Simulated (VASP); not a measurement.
# Tl2SbBr2Cl (P4/mmm) in VASP: single point with PBE

Aim: the single point of Tl2SbBr2Cl with PBE.

Everything below comes from runs of VASP 6.6.1. Logs are shortened: lines on timing, memory, paths and dates and some standing lists are left out, and cuts for length are marked.

### 1 The cell of the first run

It takes space group P4/mmm (No. 123, tetragonal). The conventional cell has a = 5.625 Å, b = 5.625 Å, c = 6.586 Å, α = 90.00°, β = 90.00°, γ = 90.00°. Tl (site symmetry 4mm) has 2 Tl at 3.16 to 3.42 Å and 4 Br at 3.29 Å and 4 Sb at 4.28 Å and 4 Cl at 4.33 Å within 4.4 Å. Within 4.4 Å of Sb (site symmetry 4/mmm) lie 2 Cl at 3.29 Å and 8 Tl at 4.28 Å and 8 Br at 4.33 Å. Br (site symmetry mmm) has 2 Cl at 2.81 Å and 4 Tl at 3.29 Å within 3.7 Å. Cl (site symmetry 4/mmm) has 4 Br at 2.81 Å and 2 Sb at 3.29 Å within 3.7 Å.

The cell was generated, and may not be a known phase.

### 2 Single point, PBE

File INCAR:

```
  PREC = Accurate
  ENCUT = 500
  EDIFF = 1E-6
  ISMEAR = 0
  SIGMA = 0.15
  LREAL = F
  LASPH = T
  NELM = 120
  ALGO = Normal
  ISIF = 2
  LWAVE = F
  LCHARG = F
  GGA = PE
  NBANDS = 35
  GGA_COMPAT = F
```

File KPOINTS:

```
regular mesh
0
Gamma
  3 3 2
```

File POSCAR:

```
Tl2SbBr2Cl
1.0
    5.6247931908      0.0000000000      0.0000000000
    0.0000000000      5.6247931908      0.0000000000
    0.0000000000      0.0000000000      6.5861076028
Tl Sb Br Cl
2 1 2 1
Direct
    0.5000000000      0.5000000000      0.7598094874
    0.5000000000      0.5000000000      0.2401905126
    0.0000000000      0.0000000000      0.0000000000
    0.0000000000      0.5000000000      0.5000000000
    0.5000000000      0.0000000000      0.5000000000
    0.0000000000      0.0000000000      0.5000000000
```

Potentials or basis: VASP PAW PBE potentials, release 64 (Tl_d, Sb, Br, Cl).

Run with:

```console
$ cat potpaw_PBE.64/Tl_d/POTCAR potpaw_PBE.64/Sb/POTCAR potpaw_PBE.64/Br/POTCAR potpaw_PBE.64/Cl/POTCAR > POTCAR
$ mpirun -np 1 vasp_std > vasp.out
```

OUTCAR:

```text
PREC = Accurate
   ENCUT = 500
   EDIFF = 1E-6
   ISMEAR = 0
   LREAL = F
   LASPH = T
   NELM = 120
   ISIF = 2
   GGA = PE

 ion  position               nearest neighbor table
   1  0.500  0.500  0.760-   2 3.16   4 3.29   5 3.29   5 3.29   4 3.29   2 3.42
   2  0.500  0.500  0.240-   1 3.16   4 3.29   5 3.29   5 3.29   4 3.29   1 3.42
   3  0.000  0.000  0.000-
   4  0.000  0.500  0.500-   1 3.29   2 3.29   1 3.29   2 3.29
   5  0.500  0.000  0.500-   1 3.29   2 3.29   1 3.29   2 3.29
   6  0.000  0.000  0.500-

  LATTYP: Found a simple tetragonal cell.
 ALAT       =     5.6247931908
 C/A-ratio  =     1.1709066235

  Lattice vectors:

 A1 = (   5.6247931908,   0.0000000000,   0.0000000000)
 A2 = (   0.0000000000,   5.6247931908,   0.0000000000)
 A3 = (   0.0000000000,   0.0000000000,   6.5861076028)

Analysis of symmetry for initial positions (statically):
=====================================================================
 Subroutine PRICEL returns:
 Original cell was already a primitive cell.

 Routine SETGRP: Setting up the symmetry group for a
 simple tetragonal supercell.

 Subroutine GETGRP returns: Found 16 space group operations
 (whereof 16 operations were pure point group operations)
 out of a pool of 16 trial point group operations.

The static configuration has the point symmetry D_4h.

Analysis of symmetry for dynamics (positions and initial velocities):
=====================================================================
 Subroutine PRICEL returns:
 Original cell was already a primitive cell.

 Routine SETGRP: Setting up the symmetry group for a
 simple tetragonal supercell.

 Subroutine GETGRP returns: Found 16 space group operations
 (whereof 16 operations were pure point group operations)
 out of a pool of 16 trial point group operations.

The dynamic configuration has the point symmetry D_4h.

 Subroutine INISYM returns: Found 16 space group operations
 (whereof 16 operations are pure point group operations),
 and found     1 'primitive' translations

----------------------------------------------------------------------------------------

                                     Primitive cell

  volume of cell :     208.3732

  direct lattice vectors                    reciprocal lattice vectors
     5.624793191  0.000000000  0.000000000     0.177784314  0.000000000  0.000000000
     0.000000000  5.624793191  0.000000000     0.000000000  0.177784314  0.000000000
     0.000000000  0.000000000  6.586107603     0.000000000  0.000000000  0.151834750

  length of vectors
     5.624793191  5.624793191  6.586107603     0.177784314  0.177784314  0.151834750

  position of ions in fractional coordinates (direct lattice)
     0.500000000  0.500000000  0.759809487
     0.500000000  0.500000000  0.240190513
     0.000000000  0.000000000  0.000000000
     0.000000000  0.500000000  0.500000000
     0.500000000  0.000000000  0.500000000
     0.000000000  0.000000000  0.500000000

  ion indices of the primitive-cell ions
   primitive index   ion index
                 1           1
                 2           2
                 3           3
                 4           4
                 5           5
                 6           6

----------------------------------------------------------------------------------------

 KPOINTS: regular mesh

Automatic generation of k-mesh.
 Grid dimensions read from file:
 generate k-points for:    3    3    2

 Generating k-lattice:

  Cartesian coordinates                     Fractional coordinates (reciprocal lattice)
     0.059261438  0.000000000  0.000000000     0.333333333  0.000000000  0.000000000
     0.000000000  0.059261438  0.000000000     0.000000000  0.333333333  0.000000000
     0.000000000  0.000000000  0.075917375     0.000000000  0.000000000  0.500000000

  Length of vectors
     0.059261438  0.059261438  0.075917375

  Shift w.r.t. Gamma in fractional coordinates (k-lattice)
     0.000000000  0.000000000  0.000000000

 Subroutine IBZKPT returns following result:
 ===========================================

 Found      6 irreducible k-points:

 Following reciprocal coordinates:
            Coordinates               Weight
  0.000000  0.000000  0.000000      1.000000
  0.333333  0.000000  0.000000      4.000000
  0.333333  0.333333  0.000000      4.000000
  0.000000  0.000000  0.500000      1.000000
  0.333333  0.000000  0.500000      4.000000
  0.333333  0.333333  0.500000      4.000000
   k-points           NKPTS =      6   k-points in BZ     NKDIM =      6   number of bands    NBANDS=     35
   number of dos      NEDOS =    301   number of ions     NIONS =      6
   total plane-waves  NPLWV =  84672
   dimension x,y,z NGX =    42 NGY =   42 NGZ =   48
   dimension x,y,z NGXF=    84 NGYF=   84 NGZF=   96
   ions per type =               2   1   2   1
   NGX,Y,Z   is equivalent  to a cutoff of  12.41, 12.41, 12.12 a.u.
   NGXF,Y,Z  is equivalent  to a cutoff of  24.83, 24.83, 24.23 a.u.
 SYSTEM =  unknown system
   PREC   = accura    normal or accurate (medium, high low for compatibility)
   ISTART =      0    job   : 0-new  1-cont  2-samecut
   ICHARG =      2    charge: 1-file 2-atom 10-const
   ISPIN  =      1    spin polarized calculation?
   LNONCOLLINEAR =      F non collinear calculations
   LSORBIT =      F    spin-orbit coupling
   LASPH  =      T    aspherical Exc in radial PAW
   ENCUT  =  500.0 eV  36.75 Ry    6.06 a.u.  10.26 10.26 12.01*2*pi/ulx,y,z
   NELM   =    120;   NELMIN=  2; NELMDL= -5     # of ELM steps
   EDIFF  = 0.1E-05   stopping-criterion for ELM
   LREAL  =      F    real-space projection
   EDIFFG = 0.1E-04   stopping-criterion for IOM
   NSW    =      0    number of steps for IOM
   IBRION =     -1    ionic relax: 0-MD 1-quasi-New 2-CG
   NFREE  =      0    steps in history (QN), initial steepest desc. (CG)
   ISIF   =      2    stress and relaxation
   ISYM   =      2    0-nonsym 1-usesym 2-fastsym
   POTIM  = 0.5000    time-step for ionic-motion
   TEBEG  =    0.0;   TEEND  =   0.0 temperature during run
   PSTRESS=    0.0 pullay stress
   NELECT =      52.0000    total number of electrons
   NUPDOWN=      -1.0000    fix difference up-down
   EMIN   =  10.00;   EMAX   =-10.00  energy-range for DOS
   EFERMI =   0.00;   METHOD = LEGACY
   ISMEAR =     0;   SIGMA  =   0.15  broadening in eV -4-tet -1-fermi 0-gaus
   EFERMI_NEDOS =   21; number of points for ismear=-14 and -15
   IALGO  =     38    algorithm
   IMIX   =      4    mixing-type and parameters
     AMIX     =   0.40;   BMIX     =  1.00
     AMIX_MAG =   1.60;   BMIX_MAG =  1.00
  volume/ion in A,a.u.               =      34.73       234.36
  Fermi-wavevector in a.u.,A,eV,Ry     =   1.030691  1.947724 14.453805  1.062325
  Thomas-Fermi vector in A             =   2.164802
   LORBIT       =      0    0 simple, 1 ext, 2 COOP (PROOUT), +10 PAW based schemes
   GGA     = PE    functional components
   LHFCALC =     F    Hartree Fock is set to
   AEXX    =    0.0000 exact exchange contribution
   IVDW    =     0    specifies the selected vdW correction
   LEPSILON=     F    determine dielectric tensor
   LRPA    =     F    only Hartree local field effects (RPA)
 non-spin polarized calculation
 Gauss-broadening in eV      SIGMA  =   0.15
  energy-cutoff  :      500.00
  volume of cell :      208.37
 maximum number of plane-waves:      5300
 NGX is ok and might be reduce to    42

 number of electron      52.0000002 magnetization

 Free energy of the ion-electron system (eV)
  ---------------------------------------------------
  ext. energy  EPLUGINS =         0.00000000
  ---------------------------------------------------
  free energy    TOTEN  =       -13.11790876 eV

  energy without entropy =      -13.00132284  energy(sigma->0) =      -13.05961580

 E-fermi :   2.6273     XC(G=0):  -8.3805

 val. band max:        2.6257451853   @ k =   0.3333   0.0000   0.5000
 cond. band min:       2.6717975912   @ k =   0.3333   0.0000   0.5000
 fundamental gap:      0.0460524059
 Fermi energy:         2.6273247073

 k-point     1 :       0.0000    0.0000    0.0000
  band No.  band energies     occupation
      1     -13.3399      2.00000
      2     -11.9513      2.00000
      3     -11.3354      2.00000
      4      -8.8634      2.00000
      5      -8.5855      2.00000
      6      -8.5855      2.00000
[... 27 lines left out ...]
     34       7.3966      0.00000
     35       8.2653      0.00000

 k-point     2 :       0.3333    0.0000    0.0000
  band No.  band energies     occupation
      1     -13.1593      2.00000
      2     -12.0771      2.00000
      3     -11.5175      2.00000
      4      -8.8639      2.00000
      5      -8.5844      2.00000
      6      -8.5436      2.00000
[... 27 lines left out ...]
     34       8.7803      0.00000
     35       8.8278      0.00000

 k-point     3 :       0.3333    0.3333    0.0000
  band No.  band energies     occupation
      1     -12.9411      2.00000
      2     -12.0923      2.00000
      3     -11.8458      2.00000
      4      -8.8644      2.00000
      5      -8.5437      2.00000
      6      -8.5424      2.00000
[... 27 lines left out ...]
     34       9.5403      0.00000
     35       9.5614      0.00000

 k-point     4 :       0.0000    0.0000    0.5000
  band No.  band energies     occupation
      1     -13.3354      2.00000
      2     -11.9506      2.00000
      3     -11.3331      2.00000
      4      -8.5969      2.00000
      5      -8.4617      2.00000
      6      -8.4617      2.00000
[... 27 lines left out ...]
     34       7.6168      0.00000
     35       8.2083      0.00000

 k-point     5 :       0.3333    0.0000    0.5000
  band No.  band energies     occupation
      1     -13.1553      2.00000
      2     -12.0757      2.00000
      3     -11.5158      2.00000
      4      -8.5950      2.00000
      5      -8.4655      2.00000
      6      -8.4615      2.00000
[... 27 lines left out ...]
     34       7.5497      0.00000
     35       9.0916      0.00000

 k-point     6 :       0.3333    0.3333    0.5000
  band No.  band energies     occupation
      1     -12.9370      2.00000
      2     -12.0915      2.00000
      3     -11.8440      2.00000
      4      -8.5934      2.00000
      5      -8.4648      2.00000
      6      -8.4645      2.00000
[... 27 lines left out ...]
     34       7.4202      0.00000
     35       9.8408      0.00000

------------------------ aborting loop because EDIFF is reached ----------------------------------------

  FORCE on cell =-STRESS in cart. coord.  units (eV):
  Direction    XX          YY          ZZ          XY          YZ          ZX
  --------------------------------------------------------------------------------------
  -------------------------------------------------------------------------------------
  Total        0.9610181      0.9610181     -0.1266969      0.0000000      0.0000000      0.0000000
  in kB        7.3892478      7.3892478     -0.9741698      0.0000000      0.0000000      0.0000000
  external PRESSURE =       4.6014419 kB  Pullay stress =       0.0000000 kB

 VOLUME and BASIS-vectors are now :
 -----------------------------------------------------------------------------
  energy-cutoff  :      500.00
  volume of cell :      208.37
      direct lattice vectors                 reciprocal lattice vectors
     5.624793191  0.000000000  0.000000000     0.177784314  0.000000000  0.000000000
     0.000000000  5.624793191  0.000000000     0.000000000  0.177784314  0.000000000
     0.000000000  0.000000000  6.586107603     0.000000000  0.000000000  0.151834750

 POSITION                                       TOTAL-FORCE (eV/Angst)
 -----------------------------------------------------------------------------------
      2.81240      2.81240      5.00419        -0.000000      0.000000     -0.018824
      2.81240      2.81240      1.58192         0.000000     -0.000000      0.018824
      0.00000      0.00000      0.00000        -0.000000     -0.000000      0.000000
      0.00000      2.81240      3.29305        -0.000000     -0.000000      0.000000
      2.81240      0.00000      3.29305        -0.000000     -0.000000      0.000000
      0.00000      0.00000      3.29305        -0.000000     -0.000000      0.000000
 -----------------------------------------------------------------------------------
    total drift:                                0.000000     -0.000000     -0.000000

  FREE ENERGIE OF THE ION-ELECTRON SYSTEM (eV)
  ---------------------------------------------------
  free  energy   TOTEN  =       -13.1179087571 eV

  energy  without entropy=      -13.0013228375  energy(sigma->0) =      -13.05961580
```

Wall time 52 s (1 thread of Intel Xeon 8481C, shared host); peak memory 0.29 GiB.

Results:

| Property | Result |
| --- | --- |
| Free energy | -13.1179 eV |
| Pressure | 0.5 GPa |
| Largest force | 0.019 eV/Å |
| Band gap on the k mesh | zero (bands 26 and 27 overlap by 0.36 eV) |

Forces on the atoms (eV/Å):
```
Tl   0.000  0.000 -0.019
Tl   0.000  0.000  0.019
Sb   0.000  0.000  0.000
Br   0.000  0.000  0.000
Br   0.000  0.000  0.000
Cl   0.000  0.000  0.000
```

Stress tensor (GPa, compression positive):
```
 0.74  0.00  0.00
 0.00  0.74  0.00
 0.00  0.00 -0.10
```

Levels at points of the mesh, in eV from the Fermi level:
```tsv
k point	band 23	band 24	band 25	band 26	band 27	band 28	band 29	band 30
(0.00, 0.00, 0.00)	-1.03	-0.01	-0.01	-0.01	0.62	0.62	1.52	3.15
(0.00, 0.00, 0.50)	-1.61	-0.34	-0.34	-0.02	0.61	0.61	3.11	3.11
```

Caveat: the k points lie up to 0.48 Å⁻¹ apart; spin-orbit coupling is left out, which moves the levels of the heavy elements.

The gap in the log of VASP goes by the Fermi energy; the results here count the filled bands.